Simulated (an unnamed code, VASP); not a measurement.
# One calculation of CdHg2O3, two programs

```xyz
6
Lattice="3.0881 -1.7936 0.0000 3.0881 1.7936 0.0000 -1.9444 0.0000 9.1310" Properties=species:S:1:pos:R:3 pbc="T T T"
Cd    3.0881    1.1435    0.0000
Hg    4.6413    0.2523    2.9476
Hg   -0.4096    0.2523    6.1833
O     0.0532   -0.5955    7.9558
O     4.1785   -0.5955    1.1752
O     2.1159   -0.4570    4.5655
```

Alike in both runs: functional PBE; k mesh 10 × 10 × 4; occupations gaussian, width 0.02 eV; no spin polarisation.

The unnamed code relaxed the structure, and its values are those at the end. VASP's run is a single point on that final structure, the one shown.

|  | VASP | unnamed code |
| --- | --- | --- |
| version | VASP 6.6.1 | unnamed code |
| potentials or method | VASP PAW PBE potentials, release 64 (Cd, Hg, O) | scalar-relativistic, plane waves, PAW |
| plane-wave cutoff (eV) | 520 | 420 |
| valence electrons in the cell | 54 | 78 |

```csv
,VASP,unnamed code,unnamed code less VASP
gap on the k mesh at the Fermi level (eV),0.85,0.87,+0.020
least direct gap on the mesh (eV),1.01,1.04,+0.026
pressure (GPa),1.5,0.0,-1.51
rms of the force components (eV/Å),0.109,0.001,-0.1079
```

VASP's potentials hold 54 valence electrons a cell and the unnamed code's 78, so a difference there can come from the potentials and not from the codes.

Spin-orbit coupling is off throughout.

Run times:

- unnamed code: 24 s of wall time on 4 threads of an Intel Xeon Platinum 8259CL (Skylake/Cascade Lake), started by `dft run input.yaml --threads 4 --pin off --max-ram 8192MiB --backend cpu --events-out ev --progress --plain --runs-dir out`.

Each time is that of a single run on a shared host, so it is rough. The unnamed code's time covers its whole relaxation, of 2 steps. The unnamed code was a development build. These times show the scale of the cost.
